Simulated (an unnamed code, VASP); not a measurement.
**BN in VASP and in the unnamed code**

```
CELL_PARAMETERS angstrom
2.48835 0.00000 0.00000
-1.24418 2.15498 0.00000
0.00000 0.00000 6.25690
ATOMIC_POSITIONS crystal
B 0.33333 0.66667 0.25000
B 0.66667 0.33333 0.75000
N 0.33333 0.66667 0.75000
N 0.66667 0.33333 0.25000
```

Change from the starting cell: normal strain along x +0.0000, normal strain along z -0.0367.

Alike in both runs: functional LDA; k mesh 12 × 12 × 4; occupations gaussian, width 0.05 eV; no spin polarisation.

The unnamed code relaxed the structure, and its values are those at the end. VASP's run is a single point on that final structure, the one shown.

|  | VASP | unnamed code |
| --- | --- | --- |
| version | VASP 6.6.1 | unnamed code |
| potentials or method | VASP PAW LDA potentials, release 64 (B, N), cutoff 520 eV | scalar-relativistic, plane waves, PAW |
| valence electrons in the cell | 16 | 16 |

|  | VASP | unnamed code | unnamed code less VASP |
| --- | --- | --- | --- |
| gap on the k mesh at the Fermi level (eV) | 3.97 | 3.98 | +0.012 |
| least direct gap on the mesh (eV) | 4.34 | 4.35 | +0.012 |
| pressure (GPa) | 1.2 | 0.5 | -0.64 |

LDA's correlation is that of Perdew and Zunger in VASP and of Perdew and Wang (1992) in the unnamed code. The unnamed code's warnings: stress scf threshold loose.

Time and hardware:

- unnamed code: 1.5 s of wall time on 1 thread of an Intel Xeon 6975P-C (Granite Rapids), started by `dft run input.yaml --threads 1 --pin off --max-ram 2048MiB --backend cpu --events-out ev --progress --plain --runs-dir out`.

Each time is that of a single run on a shared host, so it is rough. The unnamed code's time covers its whole relaxation. The unnamed code was a development build. These times show the scale of the cost.
